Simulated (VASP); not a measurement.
# Te2Mo (P6_3/mmc) in VASP: single point with PBE+D3(BJ)

Aim: the single point of Te2Mo with PBE+D3(BJ).

Everything below comes from runs of VASP 6.6.1. Logs are shortened: lines on timing, memory, paths and dates and some standing lists are left out, and cuts for length are marked.

### Step 1. The cell of the first run

Symmetry: P6_3/mmc, No. 194, hexagonal system. The conventional cell has a = 3.497 Å, b = 3.497 Å, c = 13.700 Å, α = 90.00°, β = 90.00°, γ = 120.00°. Te (site symmetry 3m) has 3 Mo at 2.72 Å and 10 Te at 3.50 to 3.80 Å within 3.8 Å. Within 3.6 Å of Mo (site symmetry -6m2) lie 6 Te at 2.72 Å and 6 Mo at 3.50 Å.

### Step 2. Single point, PBE+D3(BJ)

The input, POSCAR:

```
Te2Mo
1.0
    3.4966036110      0.0000000000      0.0000000000
   -1.7483018055      3.0281475541      0.0000000000
    0.0000000000      0.0000000000     13.6999443992
Te Mo
4 2
Direct
    0.3333333333      0.6666666667      0.6173630939
    0.6666666667      0.3333333333      0.1173630939
    0.3333333333      0.6666666667      0.8826369061
    0.6666666667      0.3333333333      0.3826369061
    0.3333333333      0.6666666667      0.2500000000
    0.6666666667      0.3333333333      0.7500000000
```

The input, INCAR.step1:

```
PREC = Accurate
ENCUT = 400
EDIFF = 1E-6
ISMEAR = 0
SIGMA = 0.02
LREAL = False
LASPH = True
NELM = 120
ALGO = Normal
ISIF = 2
LWAVE = False
LCHARG = True
LMAXMIX = 4
GGA = PE
IVDW = 12
NBANDS = 35
GGA_COMPAT = False
NEDOS = 2001
LORBIT = 11
```

The input, KPOINTS.step1:

```
Automatic mesh
0
Gamma
  9 9 2
```

The input, INCAR.step2:

```
PREC = Accurate
ENCUT = 400
EDIFF = 1E-6
ISMEAR = -5
SIGMA = 0.02
LREAL = False
LASPH = True
NELM = 120
ALGO = Normal
ISIF = 2
LWAVE = False
LCHARG = False
LMAXMIX = 4
GGA = PE
IVDW = 12
LORBIT = 11
NEDOS = 1001
ICHARG = 11
GGA_COMPAT = False
```

The input, KPOINTS.step2:

```
Automatic mesh
0
Gamma
  14 14 3
```

Potentials or basis: VASP PAW PBE potentials, release 64 (Te, Mo_sv).

The run is started by

```
$ cat potpaw_PBE.64/Te/POTCAR potpaw_PBE.64/Mo_sv/POTCAR > POTCAR
$ cp INCAR.step1 INCAR
$ cp KPOINTS.step1 KPOINTS
$ mpirun -np 1 vasp_std > vasp.out
$ cp INCAR.step2 INCAR
$ cp KPOINTS.step2 KPOINTS
$ mpirun -np 1 vasp_std > vasp.out
```

OUTCAR:

```text
PREC = Accurate
   ENCUT = 400
   EDIFF = 1E-6
   ISMEAR = -5
   LREAL = False
   LASPH = True
   NELM = 120
   ISIF = 2
   GGA = PE
   IVDW = 12
   LORBIT = 11
   ICHARG = 11
 IVDW          = 12

 ion  position               nearest neighbor table
   1  0.333  0.667  0.617-   6 2.72   6 2.72   6 2.72   3 3.63
   2  0.667  0.333  0.117-   5 2.72   5 2.72   5 2.72   4 3.63
   3  0.333  0.667  0.883-   6 2.72   6 2.72   6 2.72   1 3.63
   4  0.667  0.333  0.383-   5 2.72   5 2.72   5 2.72   2 3.63
   5  0.333  0.667  0.250-   2 2.72   4 2.72   2 2.72   4 2.72   2 2.72   4 2.72
   6  0.667  0.333  0.750-   1 2.72   3 2.72   1 2.72   3 2.72   1 2.72   3 2.72

  LATTYP: Found a hexagonal cell.
 ALAT       =     3.4966036110
 C/A-ratio  =     3.9180719130

  Lattice vectors:

 A1 = (   3.4966036110,   0.0000000000,   0.0000000000)
 A2 = (  -1.7483018055,   3.0281475541,   0.0000000000)
 A3 = (   0.0000000000,   0.0000000000,  13.6999443992)

Analysis of symmetry for initial positions (statically):
=====================================================================
 Subroutine PRICEL returns:
 Original cell was already a primitive cell.

 Routine SETGRP: Setting up the symmetry group for a
 hexagonal supercell.

 Subroutine GETGRP returns: Found 24 space group operations
 (whereof 12 operations were pure point group operations)
 out of a pool of 24 trial point group operations.

The static configuration has the point symmetry D_3d.
 The point group associated with its full space group is D_6h.

Analysis of symmetry for dynamics (positions and initial velocities):
=====================================================================
 Subroutine PRICEL returns:
 Original cell was already a primitive cell.

 Routine SETGRP: Setting up the symmetry group for a
 hexagonal supercell.

 Subroutine GETGRP returns: Found 24 space group operations
 (whereof 12 operations were pure point group operations)
 out of a pool of 24 trial point group operations.

The dynamic configuration has the point symmetry D_3d.
 The point group associated with its full space group is D_6h.

 Subroutine INISYM returns: Found 24 space group operations
 (whereof 12 operations are pure point group operations),
 and found     1 'primitive' translations

----------------------------------------------------------------------------------------

                                     Primitive cell

  volume of cell :     145.0582

  direct lattice vectors                    reciprocal lattice vectors
     3.496603611  0.000000000  0.000000000     0.285991811  0.165117449  0.000000000
    -1.748301805  3.028147554  0.000000000     0.000000000  0.330234898  0.000000000
     0.000000000  0.000000000 13.699944399     0.000000000  0.000000000  0.072992997

  length of vectors
     3.496603611  3.496603611 13.699944399     0.330234898  0.330234898  0.072992997

  position of ions in fractional coordinates (direct lattice)
     0.333333333  0.666666667  0.617363094
     0.666666667  0.333333333  0.117363094
     0.333333333  0.666666667  0.882636906
     0.666666667  0.333333333  0.382636906
     0.333333333  0.666666667  0.250000000
     0.666666667  0.333333333  0.750000000

  ion indices of the primitive-cell ions
   primitive index   ion index
                 1           1
                 2           2
                 3           3
                 4           4
                 5           5
                 6           6

----------------------------------------------------------------------------------------

 KPOINTS: Automatic mesh

Automatic generation of k-mesh.
 Grid dimensions read from file:
 generate k-points for:   14   14    3

 Generating k-lattice:

  Cartesian coordinates                     Fractional coordinates (reciprocal lattice)
     0.020427987  0.011794104  0.000000000     0.071428571  0.000000000  0.000000000
     0.000000000  0.023588207  0.000000000     0.000000000  0.071428571  0.000000000
     0.000000000  0.000000000  0.024330999     0.000000000  0.000000000  0.333333333

  Length of vectors
     0.023588207  0.023588207  0.024330999

  Shift w.r.t. Gamma in fractional coordinates (k-lattice)
     0.000000000  0.000000000  0.000000000

 TETIRR: Found    511 inequivalent tetrahedra from     3528

 Subroutine IBZKPT returns following result:
 ===========================================

 Found     48 irreducible k-points:

 Following reciprocal coordinates:
            Coordinates               Weight
  0.000000  0.000000  0.000000      1.000000
  0.071429 -0.000000  0.000000      6.000000
  0.142857 -0.000000  0.000000      6.000000
  0.214286 -0.000000  0.000000      6.000000
  0.285714 -0.000000  0.000000      6.000000
  0.357143 -0.000000  0.000000      6.000000
[... 16 lines left out ...]
  0.285714  0.285714  0.000000      6.000000
  0.357143  0.285714  0.000000      6.000000
 [... further k-points ...]
   k-points           NKPTS =     48   k-points in BZ     NKDIM =     48   number of bands    NBANDS=     31
   number of dos      NEDOS =   1001   number of ions     NIONS =      6
   total plane-waves  NPLWV =  51840
   dimension x,y,z NGX =    24 NGY =   24 NGZ =   90
   dimension x,y,z NGXF=    48 NGYF=   48 NGZF=  180
   ions per type =               4   2
   NGX,Y,Z   is equivalent  to a cutoff of  11.41, 11.41, 10.92 a.u.
   NGXF,Y,Z  is equivalent  to a cutoff of  22.82, 22.82, 21.84 a.u.
 SYSTEM =  unknown system
   PREC   = accura    normal or accurate (medium, high low for compatibility)
   ISTART =      0    job   : 0-new  1-cont  2-samecut
   ICHARG =     11    charge: 1-file 2-atom 10-const
   ISPIN  =      1    spin polarized calculation?
   LNONCOLLINEAR =      F non collinear calculations
   LSORBIT =      F    spin-orbit coupling
   LASPH  =      T    aspherical Exc in radial PAW
   ENCUT  =  400.0 eV  29.40 Ry    5.42 a.u.   5.70  5.70 22.34*2*pi/ulx,y,z
   NELM   =    120;   NELMIN=  2; NELMDL=  0     # of ELM steps
   EDIFF  = 0.1E-05   stopping-criterion for ELM
   LREAL  =      F    real-space projection
   EDIFFG = 0.1E-04   stopping-criterion for IOM
   NSW    =      0    number of steps for IOM
   IBRION =     -1    ionic relax: 0-MD 1-quasi-New 2-CG
   NFREE  =      0    steps in history (QN), initial steepest desc. (CG)
   ISIF   =      2    stress and relaxation
   ISYM   =      2    0-nonsym 1-usesym 2-fastsym
   POTIM  = 0.5000    time-step for ionic-motion
   TEBEG  =    0.0;   TEEND  =   0.0 temperature during run
   PSTRESS=    0.0 pullay stress
   NELECT =      52.0000    total number of electrons
   NUPDOWN=      -1.0000    fix difference up-down
   EMIN   =  10.00;   EMAX   =-10.00  energy-range for DOS
   EFERMI =   0.00;   METHOD = LEGACY
   ISMEAR =    -5;   SIGMA  =   0.02  broadening in eV -4-tet -1-fermi 0-gaus
   EFERMI_NEDOS =   21; number of points for ismear=-14 and -15
   IALGO  =     38    algorithm
   IMIX   =      4    mixing-type and parameters
     AMIX     =   0.40;   BMIX     =  1.00
     AMIX_MAG =   1.60;   BMIX_MAG =  1.00
  volume/ion in A,a.u.               =      24.18       163.15
  Fermi-wavevector in a.u.,A,eV,Ry     =   1.162952  2.197661 18.401306  1.352458
  Thomas-Fermi vector in A             =   2.299507
   LORBIT       =     11    0 simple, 1 ext, 2 COOP (PROOUT), +10 PAW based schemes
   GGA     = PE    functional components
   LHFCALC =     F    Hartree Fock is set to
   AEXX    =    0.0000 exact exchange contribution
   IVDW    =    12    specifies the selected vdW correction
   LEPSILON=     F    determine dielectric tensor
   LRPA    =     F    only Hartree local field effects (RPA)
 non-spin polarized calculation
 Fermi weights with tetrahedron method with Bloechl corrections
  energy-cutoff  :      400.00
  volume of cell :      145.06
 maximum number of plane-waves:      2652
 NGX is ok and might be reduce to    24

 number of electron      52.0000023 magnetization

 Free energy of the ion-electron system (eV)
  ---------------------------------------------------
  ext. energy  EPLUGINS =         0.00000000
  ---------------------------------------------------
  free energy    TOTEN  =       -35.90448118 eV

  energy without entropy =      -35.90448118  energy(sigma->0) =      -35.90448118

 E-fermi :   8.6542     XC(G=0): -10.6406

 val. band max:        8.6316897266   @ k =   0.0000   0.0000   0.0000
 cond. band min:       9.2601442462   @ k =   0.2143   0.2143   0.0000
 fundamental gap:      0.6284545196
 Fermi energy:         8.6542375300

 k-point     1 :       0.0000    0.0000    0.0000
  band No.  band energies     occupation
      1     -52.2183      2.00000
      2     -52.2183      2.00000
      3     -26.3982      2.00000
      4     -26.3981      2.00000
      5     -26.2574      2.00000
      6     -26.2574      2.00000
[... 23 lines left out ...]
     30      11.6866      0.00000
     31      11.6994      0.00000

 k-point     2 :       0.0714   -0.0000    0.0000
  band No.  band energies     occupation
      1     -52.2178      2.00000
      2     -52.2178      2.00000
      3     -26.3968      2.00000
      4     -26.3967      2.00000
      5     -26.2643      2.00000
      6     -26.2642      2.00000
[... 23 lines left out ...]
     30      11.5164      0.00000
     31      11.5316      0.00000

 k-point     3 :       0.1429   -0.0000    0.0000
  band No.  band energies     occupation
      1     -52.2163      2.00000
      2     -52.2163      2.00000
      3     -26.3926      2.00000
      4     -26.3925      2.00000
      5     -26.2837      2.00000
      6     -26.2836      2.00000
[... 703 lines left out ...]
     30      10.5037      0.00000
     31      10.8726      0.00000

 k-point    24 :       0.3571    0.2857    0.0000
  band No.  band energies     occupation
      1     -52.2065      2.00000
      2     -52.2065      2.00000
      3     -26.3660      2.00000
      4     -26.3660      2.00000
      5     -26.3642      2.00000
      6     -26.3642      2.00000
[... 23 lines left out ...]
     30      10.7974      0.00000
     31      10.8139      0.00000

 [... further k-points ...]

------------------------ aborting loop because EDIFF is reached ----------------------------------------

 Edisp (eV)   -3.32371

 E8    (eV) :    -1.5315

  FORCE on cell =-STRESS in cart. coord.  units (eV):
  Direction    XX          YY          ZZ          XY          YZ          ZX
  --------------------------------------------------------------------------------------
  -------------------------------------------------------------------------------------
  Total      -0.20775    -0.20775    -0.15143     0.00000     0.00000     0.00000
  in kB      -2.29456    -2.29456    -1.67258     0.00000     0.00000     0.00000
  external pressure =       -2.09 kB  Pullay stress =        0.00 kB

 VOLUME and BASIS-vectors are now :
 -----------------------------------------------------------------------------
  energy-cutoff  :      400.00
  volume of cell :      145.06
      direct lattice vectors                 reciprocal lattice vectors
     3.496603611  0.000000000  0.000000000     0.285991811  0.165117449  0.000000000
    -1.748301805  3.028147554  0.000000000     0.000000000  0.330234898  0.000000000
     0.000000000  0.000000000 13.699944399     0.000000000  0.000000000  0.072992997

 POSITION                                       TOTAL-FORCE (eV/Angst)
 -----------------------------------------------------------------------------------
     -0.00000      2.01877      8.45784         0.000000      0.000000     -0.017579
      1.74830      1.00938      1.60787        -0.000000      0.000000     -0.017579
     -0.00000      2.01877     12.09208         0.000000     -0.000000      0.017579
      1.74830      1.00938      5.24210        -0.000000      0.000000      0.017579
     -0.00000      2.01877      3.42499        -0.000000      0.000000      0.000000
      1.74830      1.00938     10.27496         0.000000     -0.000000      0.000000
 -----------------------------------------------------------------------------------
    total drift:                               -0.000000      0.000000     -0.000000

  FREE ENERGIE OF THE ION-ELECTRON SYSTEM (eV)
  ---------------------------------------------------
  free  energy   TOTEN  =       -39.2281865860 eV

  energy  without entropy=      -39.2281865860  energy(sigma->0) =      -39.22818659

 total charge

# of ion       s       p       d       tot
------------------------------------------
    1        1.387   1.977   0.067   3.431
    2        1.387   1.977   0.067   3.431
    3        1.387   1.977   0.067   3.431
    4        1.387   1.977   0.067   3.431
    5        2.255   6.148   3.994  12.398
    6        2.255   6.148   3.994  12.398
--------------------------------------------------
tot         10.059  20.207   8.254  38.520
```

Wall time 2.2 min (1 thread of Intel Xeon 8481C, shared host); peak memory 0.29 GiB.

What came out:

- Valence electrons inside the program's atomic spheres: Te 3.43; Mo 12.40
- Dispersion energy per atom: -0.554 eV

Levels at points of the mesh, in eV from the valence-band top:
| k point | band 24 | band 25 | band 26 | band 27 | band 28 | band 29 |
| --- | --- | --- | --- | --- | --- | --- |
| (0.00, 0.00, 0.00) | -1.02 | -0.18 | 0.00 | 2.87 | 2.87 | 3.05 |
| (0.50, 0.00, 0.00) | -1.03 | -0.66 | -0.26 | 1.26 | 1.33 | 1.40 |

Caveat: spin-orbit coupling is left out, which moves the levels of the heavy elements.
